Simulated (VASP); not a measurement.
# Hf2Si (C2/c) in VASP: relaxation of the atoms with PBEsol

Aim: the relaxation of the atoms of Hf2Si with PBEsol.

Program: VASP 6.6.1. These are calculated values, not measurements. Logs are shortened: lines on timing, memory, paths and dates and some standing lists are left out, and cuts for length are marked.

**1. The cell of the first run**

It takes space group C2/c (No. 15, monoclinic). Conventional cell: a = 8.057 Å, b = 6.511 Å, c = 5.152 Å, α = 90.00°, β = 126.23°, γ = 90.00°. Within 3.6 Å of Hf (site symmetry 1) lie 4 Si at 2.72 to 2.83 Å and 11 Hf at 2.89 to 3.47 Å. Within 3.4 Å of Si (site symmetry 2) lie 2 Si at 2.58 Å and 8 Hf at 2.72 to 2.83 Å.

**2. Relaxation of the atoms, PBEsol (shear of c along a, cell held: +6.0 %)**

File INCAR:

```
ALGO = Fast ; EDIFF = 1E-6
EDIFFG = -0.008 ; ENCUT = 520
GGA = PS ; IBRION = 2
ISIF = 2 ; ISMEAR = 0
KPAR = 8 ; LASPH = T
LCHARG = F ; LREAL = F
LWAVE = F ; NELM = 60
NSW = 60 ; PREC = Accurate
SIGMA = 0.1
```

File KPOINTS:

```
k-points
0
Gamma
  6 6 8
```

File POSCAR:

```
Hf2Si
1.0
    6.5106518753      0.0000000000      0.0000000000
    0.0000000000      6.5106518753      0.0000000000
    0.3085929160      0.0000000000      5.1432152662
Hf Si
8 4
Direct
    0.1568514143      0.3431811027      0.0032846274
    0.8431485857      0.3431811027      0.4967153726
    0.8431485857      0.6568188973     -0.0032846274
    0.1568514143      0.6568188973      0.5032846274
    0.6568514143      0.8431811027      0.5032846274
    0.3431485857      0.8431811027     -0.0032846274
    0.3431485857      0.1568188973      0.4967153726
    0.6568514143      0.1568188973      0.0032846274
    0.0000000000     -0.0011325319      0.2500000000
    0.0000000000      0.0011325319      0.7500000000
    0.5000000000      0.4988674681      0.7500000000
    0.5000000000      0.5011325319      0.2500000000
```

Potentials or basis: VASP PAW PBE potentials, release 64 (Hf_pv, Si).

On the command line:

```
cat potpaw_PBE.64/Hf_pv/POTCAR potpaw_PBE.64/Si/POTCAR > POTCAR
mpirun -np 8 vasp_std > vasp.out
```

OUTCAR:

```text
EDIFF = 1E-6
   EDIFFG = -0.008
   ENCUT = 520
   GGA = PS
   IBRION = 2
   ISIF = 2
   ISMEAR = 0
   LASPH = T
   LREAL = F
   NELM = 60
   NSW = 60
   PREC = Accurate

 ion  position               nearest neighbor table
   1  0.157  0.343  0.003-  11 2.72   9 2.74  10 2.80  12 2.83   3 2.89   7 3.06   7 3.13   2 3.16
                             4 3.29   4 3.29   2 3.41   6 3.47   6 3.47   8 3.47   8 3.47
   2  0.843  0.343  0.497-  11 2.72   9 2.74  10 2.80  12 2.83   4 2.89   8 3.06   8 3.13   1 3.16
                             3 3.29   3 3.29   1 3.41   5 3.47   5 3.47   7 3.47   7 3.47
   3  0.843  0.657  0.997-  12 2.72  10 2.74   9 2.80  11 2.83   1 2.89   5 3.06   5 3.13   4 3.16
                             2 3.29   2 3.29   4 3.41   8 3.47   8 3.47   6 3.47   6 3.47
   4  0.157  0.657  0.503-  12 2.72  10 2.74   9 2.80  11 2.83   2 2.89   6 3.06   6 3.13   3 3.16
                             1 3.29   1 3.29   3 3.41   7 3.47   7 3.47   5 3.47   5 3.47
   5  0.657  0.843  0.503-   9 2.72  11 2.74  12 2.80  10 2.83   7 2.89   3 3.06   3 3.13   6 3.16
                             8 3.29   8 3.29   6 3.41   2 3.47   2 3.47   4 3.47   4 3.47
   6  0.343  0.843  0.997-   9 2.72  11 2.74  12 2.80  10 2.83   8 2.89   4 3.06   4 3.13   5 3.16
                             7 3.29   7 3.29   5 3.41   1 3.47   1 3.47   3 3.47   3 3.47
   7  0.343  0.157  0.497-  10 2.72  12 2.74  11 2.80   9 2.83   5 2.89   1 3.06   1 3.13   8 3.16
                             6 3.29   6 3.29   8 3.41   4 3.47   4 3.47   2 3.47   2 3.47
   8  0.657  0.157  0.003-  10 2.72  12 2.74  11 2.80   9 2.83   6 2.89   2 3.06   2 3.13   7 3.16
                             5 3.29   5 3.29   7 3.41   3 3.47   3 3.47   1 3.47   1 3.47
   9  0.000  0.999  0.250-  10 2.58  10 2.58   5 2.72   6 2.72   1 2.74   2 2.74   3 2.80   4 2.80
                             7 2.83   8 2.83
  10  0.000  0.001  0.750-   9 2.58   9 2.58   7 2.72   8 2.72   3 2.74   4 2.74   1 2.80   2 2.80
                             5 2.83   6 2.83
  11  0.500  0.499  0.750-  12 2.58  12 2.58   1 2.72   2 2.72   5 2.74   6 2.74   7 2.80   8 2.80
                             3 2.83   4 2.83
  12  0.500  0.501  0.250-  11 2.58  11 2.58   3 2.72   4 2.72   7 2.74   8 2.74   5 2.80   6 2.80
                             1 2.83   2 2.83

  LATTYP: Found a simple monoclinic cell.
 ALAT       =     5.1524647366
 B/A-ratio  =     1.2635995020
 C/A-ratio  =     1.2635995020
 COS(beta)  =    -0.0598922907

  Lattice vectors:

 A1 = (   0.3085929160,   0.0000000000,   5.1432152662)
 A2 = (   0.0000000000,   6.5106518753,   0.0000000000)
 A3 = (  -6.5106518753,   0.0000000000,   0.0000000000)

Analysis of symmetry for initial positions (statically):
=====================================================================
 Subroutine PRICEL returns following result:

  LATTYP: Found a base centered monoclinic cell.
 ALAT       =     8.0571830443
 B/A-ratio  =     0.8080555995
 C/A-ratio  =     0.6394871146
 COS(beta)  =    -0.5910908137

  Lattice vectors:

 A1 = (   3.1010294797,  -3.2553259376,  -2.5716076331)
 A2 = (   3.1010294797,   3.2553259377,  -2.5716076331)
 A3 = (   0.3085929160,   0.0000000000,   5.1432152662)

   2 primitive cells build up your supercell.

 Routine SETGRP: Setting up the symmetry group for a
 simple monoclinic supercell.

 Subroutine GETGRP returns: Found  4 space group operations
 (whereof  2 operations were pure point group operations)
 out of a pool of  4 trial point group operations.

The static configuration has the point symmetry S_2 .
 The point group associated with its full space group is C_2h.

Analysis of symmetry for dynamics (positions and initial velocities):
=====================================================================
 Subroutine PRICEL returns following result:

  LATTYP: Found a base centered monoclinic cell.
 ALAT       =     8.0571830443
 B/A-ratio  =     0.8080555995
 C/A-ratio  =     0.6394871146
 COS(beta)  =    -0.5910908137

  Lattice vectors:

 A1 = (   3.1010294797,  -3.2553259376,  -2.5716076331)
 A2 = (   3.1010294797,   3.2553259377,  -2.5716076331)
 A3 = (   0.3085929160,   0.0000000000,   5.1432152662)

   2 primitive cells build up your supercell.

 Routine SETGRP: Setting up the symmetry group for a
 simple monoclinic supercell.

 Subroutine GETGRP returns: Found  4 space group operations
 (whereof  2 operations were pure point group operations)
 out of a pool of  4 trial point group operations.

The dynamic configuration has the point symmetry S_2 .
 The point group associated with its full space group is C_2h.

 Subroutine INISYM returns: Found  4 space group operations
 (whereof  2 operations are pure point group operations),
 and found     2 'primitive' translations

----------------------------------------------------------------------------------------

                                     Primitive cell

  volume of cell :     109.0068

  direct lattice vectors                    reciprocal lattice vectors
     3.101029480 -3.255325938 -2.571607633     0.153594451 -0.153594451 -0.009215667
     3.101029480  3.255325938 -2.571607633     0.153594451  0.153594451 -0.009215667
     0.308592916  0.000000000  5.143215266     0.153594451  0.000000000  0.185215238

  length of vectors
     5.179449451  5.179449451  5.152464737     0.217410762  0.217410762  0.240615751

  position of ions in fractional coordinates (direct lattice)
     0.813670312  0.500032517  0.160136042
     0.499967483  0.186329688  0.339863958
     0.186329688  0.499967483  0.839863958
     0.500032517  0.813670312  0.660136042
     0.001132532  0.998867468  0.250000000
     0.998867468  0.001132532  0.750000000

  ion indices of the primitive-cell ions
   primitive index   ion index
                 1           1
                 2           6
                 3           3
                 4           8
                 5           9
                 6          12

----------------------------------------------------------------------------------------

 KPOINTS: k-points

Automatic generation of k-mesh.
 Grid dimensions read from file:
 generate k-points for:    6    6    8

 Generating k-lattice:

  Cartesian coordinates                     Fractional coordinates (reciprocal lattice)
     0.025599075  0.000000000 -0.001535945     0.166666667  0.000000000  0.000000000
     0.000000000  0.025599075  0.000000000     0.000000000  0.166666667  0.000000000
     0.000000000  0.000000000  0.024303863     0.000000000  0.000000000  0.125000000

  Length of vectors
     0.025645112  0.025599075  0.024303863

  Shift w.r.t. Gamma in fractional coordinates (k-lattice)
     0.000000000  0.000000000  0.000000000

 Subroutine IBZKPT returns following result:
 ===========================================

 Found    104 irreducible k-points:

 Following reciprocal coordinates:
            Coordinates               Weight
  0.000000  0.000000  0.000000      1.000000
  0.166667  0.000000  0.000000      2.000000
  0.333333  0.000000  0.000000      2.000000
  0.500000  0.000000  0.000000      1.000000
  0.000000  0.166667  0.000000      2.000000
  0.166667  0.166667  0.000000      4.000000
[... 16 lines left out ...]
  0.000000  0.166667  0.125000      4.000000
  0.166667  0.166667  0.125000      4.000000
 [... further k-points ...]
   k-points           NKPTS =    104   k-points in BZ     NKDIM =    104   number of bands    NBANDS=     57
   number of dos      NEDOS =    301   number of ions     NIONS =     12
   total plane-waves  NPLWV =  92160
   dimension x,y,z NGX =    48 NGY =   48 NGZ =   40
   dimension x,y,z NGXF=    96 NGYF=   96 NGZF=   80
   ions per type =               8   4
   NGX,Y,Z   is equivalent  to a cutoff of  12.26, 12.26, 12.91 a.u.
   NGXF,Y,Z  is equivalent  to a cutoff of  24.51, 24.51, 25.81 a.u.
 SYSTEM =  unknown system
   PREC   = accura    normal or accurate (medium, high low for compatibility)
   ISTART =      0    job   : 0-new  1-cont  2-samecut
   ICHARG =      2    charge: 1-file 2-atom 10-const
   ISPIN  =      1    spin polarized calculation?
   LNONCOLLINEAR =      F non collinear calculations
   LSORBIT =      F    spin-orbit coupling
   LASPH  =      T    aspherical Exc in radial PAW
   ENCUT  =  520.0 eV  38.22 Ry    6.18 a.u.  12.11 12.11  9.58*2*pi/ulx,y,z
   NELM   =     60;   NELMIN=  2; NELMDL= -5     # of ELM steps
   EDIFF  = 0.1E-05   stopping-criterion for ELM
   LREAL  =      F    real-space projection
   EDIFFG = -.8E-02   stopping-criterion for IOM
   NSW    =     60    number of steps for IOM
   IBRION =      2    ionic relax: 0-MD 1-quasi-New 2-CG
   NFREE  =      1    steps in history (QN), initial steepest desc. (CG)
   ISIF   =      2    stress and relaxation
   ISYM   =      2    0-nonsym 1-usesym 2-fastsym
   POTIM  = 0.5000    time-step for ionic-motion
   TEBEG  =    0.0;   TEEND  =   0.0 temperature during run
   PSTRESS=    0.0 pullay stress
   NELECT =      96.0000    total number of electrons
   NUPDOWN=      -1.0000    fix difference up-down
   EMIN   =  10.00;   EMAX   =-10.00  energy-range for DOS
   EFERMI =   0.00;   METHOD = LEGACY
   ISMEAR =     0;   SIGMA  =   0.10  broadening in eV -4-tet -1-fermi 0-gaus
   EFERMI_NEDOS =   21; number of points for ismear=-14 and -15
   IALGO  =     68    algorithm
   IMIX   =      4    mixing-type and parameters
     AMIX     =   0.40;   BMIX     =  1.00
     AMIX_MAG =   1.60;   BMIX_MAG =  1.00
  volume/ion in A,a.u.               =      18.17       122.60
  Fermi-wavevector in a.u.,A,eV,Ry     =   1.245482  2.353619 21.105694  1.551225
  Thomas-Fermi vector in A             =   2.379702
   LORBIT       =      0    0 simple, 1 ext, 2 COOP (PROOUT), +10 PAW based schemes
   GGA     = PS    functional components
   LHFCALC =     F    Hartree Fock is set to
   AEXX    =    0.0000 exact exchange contribution
   IVDW    =     0    specifies the selected vdW correction
   LEPSILON=     F    determine dielectric tensor
   LRPA    =     F    only Hartree local field effects (RPA)
 conjugate gradient relaxation of ions
 non-spin polarized calculation
 RMM-DIIS sequential band-by-band and
 Gauss-broadening in eV      SIGMA  =   0.10
  energy-cutoff  :      520.00
  volume of cell :      218.01
 maximum number of plane-waves:      5902
   NGX = 25   NGY = 25   NGZ = 19

--------------------------------------- Ionic step        1  -------------------------------------------

 number of electron      96.0000022 magnetization

 Free energy of the ion-electron system (eV)
  ---------------------------------------------------
  ext. energy  EPLUGINS =         0.00000000
  ---------------------------------------------------
  free energy    TOTEN  =      -116.29376435 eV

  energy without entropy =     -116.26673297  energy(sigma->0) =     -116.28024866

------------------------ aborting loop because EDIFF is reached ----------------------------------------

  FORCE on cell =-STRESS in cart. coord.  units (eV):
  Direction    XX          YY          ZZ          XY          YZ          ZX
  --------------------------------------------------------------------------------------
  -------------------------------------------------------------------------------------
  Total        0.2501030      0.1593920      0.6346438      0.0000000      0.0000000    -10.4802874
  in kB        1.8380017      1.1713682      4.6639835      0.0000000      0.0000000    -77.0193990
  external PRESSURE =       2.5577845 kB  Pullay stress =       0.0000000 kB
[... 169 lines left out ...]
  energy  without entropy=     -116.2693925820  energy(sigma->0) =     -116.28258163

--------------------------------------- Ionic step        5  -------------------------------------------

 number of electron      96.0000015 magnetization

 Free energy of the ion-electron system (eV)
  ---------------------------------------------------
  ext. energy  EPLUGINS =         0.00000000
  ---------------------------------------------------
  free energy    TOTEN  =      -116.29586320 eV

  energy without entropy =     -116.26956773  energy(sigma->0) =     -116.28271546

 E-fermi :   6.1085     XC(G=0): -11.7230

 val. band max:        6.0901416899   @ k =  -0.1667   0.1667   0.3750
 cond. band min:       6.1091314959   @ k =   0.5000   0.0000   0.3750
 fundamental gap:      0.0189898060
 Fermi energy:         6.1084961644

 k-point     1 :       0.0000    0.0000    0.0000
  band No.  band energies     occupation
      1     -24.2094      2.00000
      2     -24.1201      2.00000
      3     -24.1175      2.00000
      4     -24.1048      2.00000
      5     -24.0758      2.00000
      6     -23.9917      2.00000
[... 1429 lines left out ...]
     56       8.1796      0.00000
     57       8.5776      0.00000

 [... further k-points ...]

------------------------ aborting loop because EDIFF is reached ----------------------------------------

  FORCE on cell =-STRESS in cart. coord.  units (eV):
  Direction    XX          YY          ZZ          XY          YZ          ZX
  --------------------------------------------------------------------------------------
  -------------------------------------------------------------------------------------
  Total        0.2841107      0.1787979      0.6824939      0.0000000      0.0000000    -10.2828653
  in kB        2.0879230      1.3139821      5.0156322      0.0000000      0.0000000    -75.5685484
  external PRESSURE =       2.8058458 kB  Pullay stress =       0.0000000 kB
[... 27 lines left out ...]
  FREE ENERGIE OF THE ION-ELECTRON SYSTEM (eV)
  ---------------------------------------------------
  free  energy   TOTEN  =      -116.2958631979 eV

  energy  without entropy=     -116.2695677295  energy(sigma->0) =     -116.28271546

 reached required accuracy - stopping structural energy minimisation
```

Run time: 5.3 min. Hardware: 8 MPI ranks of Intel Xeon 6975P-C (Granite Rapids), shared host; peak memory 1 GiB.

Results:

| Item | Value |
| --- | --- |
| Free energy | -116.2959 eV |
| Energy gained by relaxing | 0.2 meV/atom |
| Ionic steps | 5 |
| Pressure after relaxing | 0.3 GPa |
| Largest force after relaxing | 0.005 eV/Å |
| Band gap on the k mesh | zero (bands 48 and 49 overlap by 0.65 eV) |

Forces in eV/Å, atoms in the order of the input:
```
Hf  -0.005 -0.001  0.002
Hf   0.005 -0.001 -0.002
Hf   0.005  0.001 -0.002
Hf  -0.005  0.001  0.002
Hf  -0.005 -0.001  0.002
Hf   0.005 -0.001 -0.002
Hf   0.005  0.001 -0.002
Hf  -0.005  0.001  0.002
Si   0.000 -0.004  0.000
Si   0.000  0.004  0.000
Si   0.000 -0.004  0.000
Si   0.000  0.004  0.000
```

Step by step:
| step | energy change (eV) | largest force (eV/Å) | pressure (GPa) |
| --- | --- | --- | --- |
| 1 | 0.0000 | 0.0673 | 0.26 |
| 2 | -0.0013 | 0.0342 | 0.27 |
| 3 | -0.0017 | 0.0373 | 0.28 |
| 4 | -0.0020 | 0.0180 | 0.28 |
| 5 | -0.0021 | 0.0054 | 0.28 |

Final structure:
```xyz
12
Lattice="6.5107 0.0000 0.0000 0.0000 6.5107 0.0000 0.3086 0.0000 5.1432" Properties=species:S:1:pos:R:3 pbc="T T T"
Hf    1.0236    2.2339    0.0246
Hf    5.6413    2.2339    2.5471
Hf    5.7956    4.2768    5.1187
Hf    1.1779    4.2768    2.5962
Hf    4.4332    5.4892    2.5962
Hf    2.5403    5.4892    5.1187
Hf    2.3860    1.0215    2.5471
Hf    4.2789    1.0215    0.0246
Si    0.0771    6.5004    1.2858
Si    0.2314    0.0102    3.8574
Si    3.4868    3.2451    3.8574
Si    3.3325    3.2655    1.2858
```

Caveat: the cell differs from its parent crystal (shear of c along a, cell held: +6.0 %); the PAW data sets were made with another functional, which shifts forces and pressure a little; spin-orbit coupling is left out, which moves the levels of the heavy elements.
